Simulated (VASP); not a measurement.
# CaB6 (Pm-3m) in VASP: further runs

The runs below take CaB6 through single point, with PBE.

Program: VASP 6.6.1. These are calculated values, not measurements. Logs are shortened: lines on timing, memory, paths and dates and some standing lists are left out, and cuts for length are marked.

**The experiment to reproduce.**

From “Bulk Band Gaps in Divalent Hexaborides”, 2001, arxiv:cond-mat/0107429, for a bulk crystal of CaB6: band gap 1.15 eV.

The results are compared with them further down.

## 1. The cell of the first run

Symmetry: Pm-3m, No. 221, cubic system. The conventional cell has a = 4.148 Å, b = 4.148 Å, c = 4.148 Å, α = 90.00°, β = 90.00°, γ = 90.00°. Ca (site symmetry m-3m) has 24 B at 3.05 Å and 6 Ca at 4.15 Å within 4.2 Å. Within 2.2 Å of B (site symmetry 4mm) lie 5 B at 1.67 to 1.75 Å.

## 2. Single point, PBE

INCAR

```
SYSTEM = CaB6
PREC = Accurate
ENCUT = 520
EDIFF = 1E-6
ISMEAR = 0
SIGMA = 0.1
LREAL = .FALSE.
LASPH = .TRUE.
NELM = 60
ALGO = Normal
ISIF = 2
LWAVE = .FALSE.
LCHARG = .FALSE.
GGA = PE
NBANDS = 23
```

KPOINTS

```
regular mesh
0
G
  6 6 6
  0 0 0
```

POSCAR

```
CaB6
1.0
    4.1479656155      0.0000000000      0.0000000000
    0.0000000000      4.1479656155      0.0000000000
    0.0000000000      0.0000000000      4.1479656155
Ca B
1 6
Direct
    0.5000000000      0.5000000000      0.5000000000
    0.0000000000      0.0000000000      0.2982961721
    0.0000000000      0.0000000000      0.7017038279
    0.2982961721      0.0000000000      0.0000000000
    0.7017038279      0.0000000000      0.0000000000
    0.0000000000      0.2982961721      0.0000000000
    0.0000000000      0.7017038279      0.0000000000
```

Potentials or basis: VASP PAW PBE potentials, release 64 (Ca_sv, B).

On the command line:

```console
cat potpaw_PBE.64/Ca_sv/POTCAR potpaw_PBE.64/B/POTCAR > POTCAR
mpirun -np 1 vasp_std > vasp.out
```

OUTCAR:

```text
SYSTEM = CaB6
   PREC = Accurate
   ENCUT = 520
   EDIFF = 1E-6
   ISMEAR = 0
   LREAL = .FALSE.
   LASPH = .TRUE.
   NELM = 60
   ISIF = 2
   GGA = PE

 ion  position               nearest neighbor table
   1  0.500  0.500  0.500-
   2  0.000  0.000  0.298-   3 1.67   4 1.75   5 1.75   6 1.75   7 1.75
   3  0.000  0.000  0.702-   2 1.67   4 1.75   5 1.75   6 1.75   7 1.75
   4  0.298  0.000  0.000-   5 1.67   3 1.75   2 1.75   6 1.75   7 1.75
   5  0.702  0.000  0.000-   4 1.67   3 1.75   2 1.75   6 1.75   7 1.75
   6  0.000  0.298  0.000-   7 1.67   3 1.75   4 1.75   5 1.75   2 1.75
   7  0.000  0.702  0.000-   6 1.67   3 1.75   4 1.75   5 1.75   2 1.75

  LATTYP: Found a simple cubic cell.
 ALAT       =     4.1479656155

  Lattice vectors:

 A1 = (   4.1479656155,   0.0000000000,   0.0000000000)
 A2 = (   0.0000000000,   4.1479656155,   0.0000000000)
 A3 = (   0.0000000000,   0.0000000000,   4.1479656155)

Analysis of symmetry for initial positions (statically):
=====================================================================
 Subroutine PRICEL returns:
 Original cell was already a primitive cell.

 Routine SETGRP: Setting up the symmetry group for a
 simple cubic supercell.

 Subroutine GETGRP returns: Found 48 space group operations
 (whereof 48 operations were pure point group operations)
 out of a pool of 48 trial point group operations.

The static configuration has the point symmetry O_h .

Analysis of symmetry for dynamics (positions and initial velocities):
=====================================================================
 Subroutine PRICEL returns:
 Original cell was already a primitive cell.

 Routine SETGRP: Setting up the symmetry group for a
 simple cubic supercell.

 Subroutine GETGRP returns: Found 48 space group operations
 (whereof 48 operations were pure point group operations)
 out of a pool of 48 trial point group operations.

The dynamic configuration has the point symmetry O_h .

 Subroutine INISYM returns: Found 48 space group operations
 (whereof 48 operations are pure point group operations),
 and found     1 'primitive' translations

----------------------------------------------------------------------------------------

                                     Primitive cell

  volume of cell :      71.3683

  direct lattice vectors                    reciprocal lattice vectors
     4.147965616  0.000000000  0.000000000     0.241082037  0.000000000  0.000000000
     0.000000000  4.147965616  0.000000000     0.000000000  0.241082037  0.000000000
     0.000000000  0.000000000  4.147965616     0.000000000  0.000000000  0.241082037

  length of vectors
     4.147965616  4.147965616  4.147965616     0.241082037  0.241082037  0.241082037

  position of ions in fractional coordinates (direct lattice)
     0.500000000  0.500000000  0.500000000
     0.000000000  0.000000000  0.298296172
     0.000000000  0.000000000  0.701703828
     0.298296172  0.000000000  0.000000000
     0.701703828  0.000000000  0.000000000
     0.000000000  0.298296172  0.000000000
     0.000000000  0.701703828  0.000000000

  ion indices of the primitive-cell ions
   primitive index   ion index
                 1           1
                 2           2
                 3           3
                 4           4
                 5           5
                 6           6
                 7           7

----------------------------------------------------------------------------------------

 KPOINTS: regular mesh

Automatic generation of k-mesh.
 Grid dimensions read from file:
 generate k-points for:    6    6    6

 Generating k-lattice:

  Cartesian coordinates                     Fractional coordinates (reciprocal lattice)
     0.040180340  0.000000000  0.000000000     0.166666667  0.000000000  0.000000000
     0.000000000  0.040180340  0.000000000     0.000000000  0.166666667  0.000000000
     0.000000000  0.000000000  0.040180340     0.000000000  0.000000000  0.166666667

  Length of vectors
     0.040180340  0.040180340  0.040180340

  Shift w.r.t. Gamma in fractional coordinates (k-lattice)
     0.000000000  0.000000000  0.000000000

 Subroutine IBZKPT returns following result:
 ===========================================

 Found     20 irreducible k-points:

 Following reciprocal coordinates:
            Coordinates               Weight
  0.000000  0.000000  0.000000      1.000000
  0.166667  0.000000  0.000000      6.000000
  0.333333  0.000000  0.000000      6.000000
  0.500000  0.000000  0.000000      3.000000
  0.166667  0.166667  0.000000     12.000000
  0.333333  0.166667  0.000000     24.000000
[... 12 lines left out ...]
  0.500000  0.500000  0.333333      6.000000
  0.500000  0.500000  0.500000      1.000000
   k-points           NKPTS =     20   k-points in BZ     NKDIM =     20   number of bands    NBANDS=     23
   number of dos      NEDOS =    301   number of ions     NIONS =      7
   total plane-waves  NPLWV =  32768
   dimension x,y,z NGX =    32 NGY =   32 NGZ =   32
   dimension x,y,z NGXF=    64 NGYF=   64 NGZF=   64
   ions per type =               1   6
   NGX,Y,Z   is equivalent  to a cutoff of  12.83, 12.83, 12.83 a.u.
   NGXF,Y,Z  is equivalent  to a cutoff of  25.65, 25.65, 25.65 a.u.
 SYSTEM =  CaB6
   PREC   = accura    normal or accurate (medium, high low for compatibility)
   ISTART =      0    job   : 0-new  1-cont  2-samecut
   ICHARG =      2    charge: 1-file 2-atom 10-const
   ISPIN  =      1    spin polarized calculation?
   LNONCOLLINEAR =      F non collinear calculations
   LSORBIT =      F    spin-orbit coupling
   LASPH  =      T    aspherical Exc in radial PAW
   ENCUT  =  520.0 eV  38.22 Ry    6.18 a.u.   7.71  7.71  7.71*2*pi/ulx,y,z
   NELM   =     60;   NELMIN=  2; NELMDL= -5     # of ELM steps
   EDIFF  = 0.1E-05   stopping-criterion for ELM
   LREAL  =      F    real-space projection
   EDIFFG = 0.1E-04   stopping-criterion for IOM
   NSW    =      0    number of steps for IOM
   IBRION =     -1    ionic relax: 0-MD 1-quasi-New 2-CG
   NFREE  =      0    steps in history (QN), initial steepest desc. (CG)
   ISIF   =      2    stress and relaxation
   ISYM   =      2    0-nonsym 1-usesym 2-fastsym
   POTIM  = 0.5000    time-step for ionic-motion
   TEBEG  =    0.0;   TEEND  =   0.0 temperature during run
   PSTRESS=    0.0 pullay stress
   NELECT =      28.0000    total number of electrons
   NUPDOWN=      -1.0000    fix difference up-down
   EMIN   =  10.00;   EMAX   =-10.00  energy-range for DOS
   EFERMI =   0.00;   METHOD = LEGACY
   ISMEAR =     0;   SIGMA  =   0.10  broadening in eV -4-tet -1-fermi 0-gaus
   EFERMI_NEDOS =   21; number of points for ismear=-14 and -15
   IALGO  =     38    algorithm
   IMIX   =      4    mixing-type and parameters
     AMIX     =   0.40;   BMIX     =  1.00
     AMIX_MAG =   1.60;   BMIX_MAG =  1.00
  volume/ion in A,a.u.               =      10.20        68.80
  Fermi-wavevector in a.u.,A,eV,Ry     =   1.198466  2.264772 19.542328  1.436321
  Thomas-Fermi vector in A             =   2.334354
   LORBIT       =      0    0 simple, 1 ext, 2 COOP (PROOUT), +10 PAW based schemes
   GGA     = PE    functional components
   LHFCALC =     F    Hartree Fock is set to
   AEXX    =    0.0000 exact exchange contribution
   IVDW    =     0    specifies the selected vdW correction
   LEPSILON=     F    determine dielectric tensor
   LRPA    =     F    only Hartree local field effects (RPA)
 non-spin polarized calculation
 Gauss-broadening in eV      SIGMA  =   0.10
  energy-cutoff  :      520.00
  volume of cell :       71.37
 maximum number of plane-waves:      1940
 NGX is ok and might be reduce to    32

 number of electron      28.0000006 magnetization

 Free energy of the ion-electron system (eV)
  ---------------------------------------------------
  ext. energy  EPLUGINS =         0.00000000
  ---------------------------------------------------
  free energy    TOTEN  =       -45.01590983 eV

  energy without entropy =      -45.01412259  energy(sigma->0) =      -45.01501621

 E-fermi :   4.6792     XC(G=0): -10.5655

 val. band max:        4.6012611361   @ k =   0.3333   0.0000   0.0000
 cond. band min:       4.7108711340   @ k =   0.5000   0.0000   0.0000
 fundamental gap:      0.1096099979
 Fermi energy:         4.6792025613

 k-point     1 :       0.0000    0.0000    0.0000
  band No.  band energies     occupation
      1     -36.5159      2.00000
      2     -17.5000      2.00000
      3     -17.5000      2.00000
      4     -17.5000      2.00000
      5      -9.7888      2.00000
      6      -2.2167      2.00000
[... 15 lines left out ...]
     22       9.3845      0.00000
     23      10.5168      0.00000

 k-point     2 :       0.1667    0.0000    0.0000
  band No.  band energies     occupation
      1     -36.5153      2.00000
      2     -17.5146      2.00000
      3     -17.4983      2.00000
      4     -17.4983      2.00000
      5      -9.7005      2.00000
      6      -3.3240      2.00000
[... 15 lines left out ...]
     22       9.3906      0.00000
     23       9.7818      0.00000

 k-point     3 :       0.3333    0.0000    0.0000
  band No.  band energies     occupation
      1     -36.5142      2.00000
      2     -17.5436      2.00000
      3     -17.4950      2.00000
      4     -17.4950      2.00000
      5      -9.5045      2.00000
      6      -4.3888      2.00000
[... 15 lines left out ...]
     22      10.3806      0.00000
     23      10.6093      0.00000
[... 391 lines left out ...]
 k-point    19 :       0.5000    0.5000    0.3333
  band No.  band energies     occupation
      1     -36.5096      2.00000
      2     -17.5386      2.00000
      3     -17.5386      2.00000
      4     -17.5240      2.00000
      5      -8.9696      2.00000
      6      -3.9154      2.00000
[... 15 lines left out ...]
     22      11.0611      0.00000
     23      11.2041      0.00000

 k-point    20 :       0.5000    0.5000    0.5000
  band No.  band energies     occupation
      1     -36.5091      2.00000
      2     -17.5362      2.00000
      3     -17.5362      2.00000
      4     -17.5362      2.00000
      5      -8.8941      2.00000
      6      -3.8384      2.00000
[... 15 lines left out ...]
     22      12.5860      0.00000
     23      12.5860      0.00000

------------------------ aborting loop because EDIFF is reached ----------------------------------------

  FORCE on cell =-STRESS in cart. coord.  units (eV):
  Direction    XX          YY          ZZ          XY          YZ          ZX
  --------------------------------------------------------------------------------------
  -------------------------------------------------------------------------------------
  Total        0.0131216      0.0131216      0.0131216      0.0000000     -0.0000000      0.0000000
  in kB        0.2945725      0.2945725      0.2945725      0.0000000     -0.0000000      0.0000000
  external PRESSURE =       0.2945725 kB  Pullay stress =       0.0000000 kB

 VOLUME and BASIS-vectors are now :
 -----------------------------------------------------------------------------
  energy-cutoff  :      520.00
  volume of cell :       71.37
      direct lattice vectors                 reciprocal lattice vectors
     4.147965616  0.000000000  0.000000000     0.241082037  0.000000000  0.000000000
     0.000000000  4.147965616  0.000000000     0.000000000  0.241082037  0.000000000
     0.000000000  0.000000000  4.147965616     0.000000000  0.000000000  0.241082037

 POSITION                                       TOTAL-FORCE (eV/Angst)
 -----------------------------------------------------------------------------------
      2.07398      2.07398      2.07398         0.000000      0.000000     -0.000000
      0.00000      0.00000      1.23732        -0.000000      0.000000      0.021207
      0.00000      0.00000      2.91064         0.000000      0.000000     -0.021207
      1.23732      0.00000      0.00000         0.021207      0.000000      0.000000
      2.91064      0.00000      0.00000        -0.021207      0.000000     -0.000000
      0.00000      1.23732      0.00000         0.000000      0.021207      0.000000
      0.00000      2.91064      0.00000         0.000000     -0.021207      0.000000
 -----------------------------------------------------------------------------------
    total drift:                                0.000000      0.000000     -0.000000

  FREE ENERGIE OF THE ION-ELECTRON SYSTEM (eV)
  ---------------------------------------------------
  free  energy   TOTEN  =       -45.0159098263 eV

  energy  without entropy=      -45.0141225904  energy(sigma->0) =      -45.01501621
```

Wall time 14 s (1 thread of Intel Xeon 6975P-C (Granite Rapids), shared host); peak memory 0.18 GiB.

Results:

```
Free energy            : -45.0159 eV
Pressure               : 0.0 GPa
Largest force          : 0.021 eV/Å
Band gap on the k mesh : 0.11 eV (least direct gap 0.14 eV)
```

Forces on the atoms (eV/Å):
```
Ca   0.000  0.000  0.000
B    0.000  0.000  0.021
B    0.000  0.000 -0.021
B    0.021  0.000  0.000
B   -0.021  0.000  0.000
B    0.000  0.021  0.000
B    0.000 -0.021  0.000
```

Levels at points of the mesh, in eV from the valence-band top:
| k point | band 11 | band 12 | band 13 | band 14 | band 15 | band 16 | band 17 | band 18 |
| --- | --- | --- | --- | --- | --- | --- | --- | --- |
| (0.00, 0.00, 0.00) | -5.26 | -0.28 | -0.28 | -0.28 | 2.87 | 2.87 | 2.87 | 3.41 |
| (0.50, 0.00, 0.00) | -2.33 | -2.33 | -1.74 | -0.03 | 0.11 | 3.24 | 3.24 | 3.85 |
| (0.50, 0.50, 0.00) | -2.65 | -2.65 | -1.43 | -1.43 | 3.11 | 3.11 | 4.10 | 4.39 |
| (0.50, 0.50, 0.50) | -4.30 | -1.04 | -1.04 | -1.04 | 4.29 | 4.78 | 4.78 | 4.87 |

## 3. Single point, PBE

INCAR

```
SYSTEM = CaB6
ALGO     = Normal         ! electronic algorithm
EDIFF    = 1E-7           ! SCF threshold, eV
ENCUT    = 520            ! plane-wave cutoff, eV
GGA      = PE             ! functional
ISIF     = 2              ! what is computed and relaxed
ISMEAR   = 0              ! smearing method
LASPH    = .True.         ! aspherical terms in the spheres
LCHARG   = .False.        ! write CHGCAR
LREAL    = .False.        ! projectors in reciprocal space
LWAVE    = .False.        ! write WAVECAR
NBANDS   = 23             ! bands
NELM     = 100            ! most SCF steps
PREC     = Accurate       ! precision mode
SIGMA    = 0.01           ! smearing width, eV
```

KPOINTS

```
k-points
0
Gamma
  8 8 8
  0 0 0
```

POSCAR

```
CaB6
1.0
    4.1477324436      0.0000000000      0.0000000000
    0.0000000000      4.1477324436      0.0000000000
    0.0000000000      0.0000000000      4.1477324436
Ca B
1 6
Direct
    0.5000000000      0.5000000000      0.5000000000
    0.0000000000      0.0000000000      0.2982058807
    0.0000000000      0.0000000000      0.7017941193
    0.2982058807      0.0000000000      0.0000000000
    0.7017941193      0.0000000000      0.0000000000
    0.0000000000      0.2982058807      0.0000000000
    0.0000000000      0.7017941193      0.0000000000
```

Potentials or basis: VASP PAW PBE potentials, release 64 (Ca_sv, B).

On the command line:

```console
cat potpaw_PBE.64/Ca_sv/POTCAR potpaw_PBE.64/B/POTCAR > POTCAR
mpirun -np 1 vasp_std > vasp.out
```

Run time: 24 s. Hardware: 1 thread of Intel Xeon 6975P-C (Granite Rapids), shared host; peak memory 0.2 GiB.

Results (log left out):

* Free energy: -45.0166 eV
* Pressure: 0.1 GPa
* Largest force: 0.017 eV/Å
* Band gap on the k mesh: 0.07 eV (least direct gap 0.14 eV)

Forces on the atoms (eV/Å):
```
Ca   0.000  0.000  0.000
B    0.000  0.000  0.017
B    0.000  0.000 -0.017
B    0.017  0.000  0.000
B   -0.017  0.000  0.000
B    0.000  0.017  0.000
B    0.000 -0.017  0.000
```

Levels at points of the mesh, in eV from the valence-band top:
```tsv
k point	band 12	band 13	band 14	band 15	band 16	band 17
(0.00, 0.00, 0.00)	-0.32	-0.32	-0.32	2.83	2.83	2.83
(0.50, 0.00, 0.00)	-2.38	-1.78	-0.08	0.07	3.19	3.19
(0.50, 0.50, 0.00)	-2.69	-1.47	-1.47	3.07	3.07	4.04
(0.50, 0.50, 0.50)	-1.08	-1.08	-1.08	4.25	4.73	4.73
```

A k mesh can miss the band edges.

## 4. Against experiment

Step 2. Measured gap of CaB6: 1.15 eV (“Bulk Band Gaps in Divalent Hexaborides”, 2001, arxiv:cond-mat/0107429). This calculation gives 0.11 eV (-1.04 eV). So large a miss can be the level of theory's own, or it may mean another phase, state or a wrong row. The value is that of PBE on a finite k mesh, which can miss the band edges, without temperature or zero-point motion. Semilocal functionals fall short of measured gaps as a rule.
